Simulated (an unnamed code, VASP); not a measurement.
One calculation of Ti2Al, two programs

```
Ti Al
1.0
     0.00000    3.71377    3.71377
     3.71377    0.00000    3.71377
     3.71377    3.71377    0.00000
Ti Al
4 2
Direct
  0.12500 0.12500 0.12500
  0.62500 0.12500 0.12500
  0.12500 0.62500 0.12500
  0.12500 0.12500 0.62500
  0.50000 0.50000 0.50000
  0.75000 0.75000 0.75000
```

Change from the starting cell: species swapped into the ErAl2 type (Fd-3m, No. 227).

Alike in both runs: task single point; functional PBE; k mesh 4 × 4 × 4; occupations gaussian, width 0.1 eV; collinear spin.

|  | VASP | unnamed code |
| --- | --- | --- |
| version | VASP 6.6.1 | unnamed code |
| potentials or method | VASP PAW PBE potentials, release 64 (Ti_sv, Al) | scalar-relativistic, plane waves, PAW |
| plane-wave cutoff (eV) | 520 | 420 |
| valence electrons in the cell | 54 | 54 |

|  | VASP | unnamed code | unnamed code less VASP |
| --- | --- | --- | --- |
| gap on the k mesh at the Fermi level (eV) | none | none | - |
| pressure (GPa) | 0.7 | 0.9 | +0.19 |
| net moment per atom (μB) | 0.25 | 0.25 | +0.001 |
| size of the moment on the site where the two differ most (μB) | 0.30 | 0.29 | -0.016 |

Site moments also hang on the region over which each program counts them. A gap of «none» marks a metal or a gap that the smearing closes. With one functional, cell and mesh, what is left measures potentials, basis and numerics.

The k mesh is coarse, so the values compare programs but aren't converged.

Cost of the runs:

- unnamed code: 16 s of wall time on 1 thread of an Intel Xeon at 2.5 GHz (Skylake/Cascade Lake), started by `dft run input.yaml --threads 1 --pin off --max-ram 2560MiB --backend cpu --events-out ev --progress --plain --runs-dir out`.

Each time is that of a single run on a shared host, so it is rough. A time includes anything else that the run computed. The unnamed code was a development build. These times show the scale of the cost.
